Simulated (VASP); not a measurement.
Write the native input for VASP 6.6.1 that does the following.

```
Task                   : relaxation of the atoms
Functional             : PBE
Potentials or basis    : VASP PAW PBE potentials, release 64 (B, H)
Cutoff                 : 520 eV
k mesh                 : 1 × 1 × 1
Occupations            : gaussian, width 0.005 eV
Spin                   : no spin polarisation
Dipole correction      : no
Further INCAR settings : ALGO = Normal; EDIFF = 1e-06; ISYM = 0; IBRION = 2; EDIFFG = -0.01; NSW = 100
```

The structure of BH3 lies in POSCAR:

```
BH3
1.0
   15.0000000000      0.0000000000      0.0000000000
    0.0000000000     15.5000000000      0.0000000000
    0.0000000000      0.0000000000     16.0000000000
B H
1 3
Direct
    0.5014835211      0.4989027168      0.4910818517
    0.5760151842      0.5008087349      0.5017802262
    0.4625801021      0.5641881712      0.5050559484
    0.4599211926      0.4361003771      0.5020819737
```

These files were run (other wordings do the same):

INCAR

```
PREC = Accurate
ENCUT = 520
EDIFF = 1E-6
ISMEAR = 0
SIGMA = 0.005
LREAL = F
LASPH = T
NELM = 60
ALGO = Normal
ISIF = 2
LWAVE = F
LCHARG = F
GGA = PE
IBRION = 2
NSW = 100
EDIFFG = -0.01
ISYM = 0
```

KPOINTS

```
Automatic mesh
0
Gamma
  1 1 1
```

Potentials or basis: VASP PAW PBE potentials, release 64 (B, H).

Command:

```sh
$ cat potpaw_PBE.64/B/POTCAR potpaw_PBE.64/H/POTCAR > POTCAR
$ mpirun -np 1 vasp_gam > vasp.out
```

It gave:

```
Energy gained by relaxing       : 72.9 meV/atom
Ionic steps                     : 15
Largest force after relaxing    : 0.005 eV/Å
Gap between the frontier levels : 5.41 eV
```

It took 40 min on 1 thread of Intel(R) Xeon(R) Platinum 8175M CPU @ 2.50GHz (Skylake/Cascade Lake) (shared host), peak memory 2.1 GiB.
